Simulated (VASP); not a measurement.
Write the native input for VASP 6.6.1 that does the following.

- Task: single point
- Functional: PBE
- Dispersion: D3(BJ)
- Potentials or basis: VASP PAW PBE potentials, release 64 (Si)
- Cutoff: 500 eV
- k mesh: 12 × 12 × 12
- Occupations: gaussian, width 0.02 eV
- Spin: no spin polarisation
- Dipole correction: no
- Further INCAR settings: ALGO = Normal; EDIFF = 1e-06; NBANDS = 11

The structure of Si lies in POSCAR:

```
Si
1.0
    0.0000000000      2.6268691088      2.6268691088
    2.6268691088      0.0000000000      2.6268691088
    2.6268691088      2.6268691088      0.0000000000
Si
2
Direct
    0.7500000000      0.7500000000      0.7500000000
    0.5000000000      0.5000000000      0.5000000000
```

One way to write it, as run:

INCAR

```
PREC = Accurate
ENCUT = 500
EDIFF = 1E-6
ISMEAR = 0
SIGMA = 0.02
LREAL = False
LASPH = True
NELM = 120
ALGO = Normal
ISIF = 2
LWAVE = False
LCHARG = False
GGA = PE
IVDW = 12
NBANDS = 11
GGA_COMPAT = False
```

KPOINTS

```
Automatic mesh
0
Gamma
  12 12 12
```

Potentials or basis: VASP PAW PBE potentials, release 64 (Si).

Command:

```console
$ cat potpaw_PBE.64/Si/POTCAR > POTCAR
$ mpirun -np 1 vasp_std > vasp.out
```

It gave:

```yaml
Pressure: 10.6 GPa
Band_gap_on_the_k_mesh: 0.38 eV (least direct gap 2.60 eV)
Dispersion_energy_per_atom: -0.348 eV
```

Caveat: the cell stands under pressure.

Wall time 16 s on 1 thread of Intel Xeon 8481C, with other jobs on the host, peak memory 0.17 GiB.
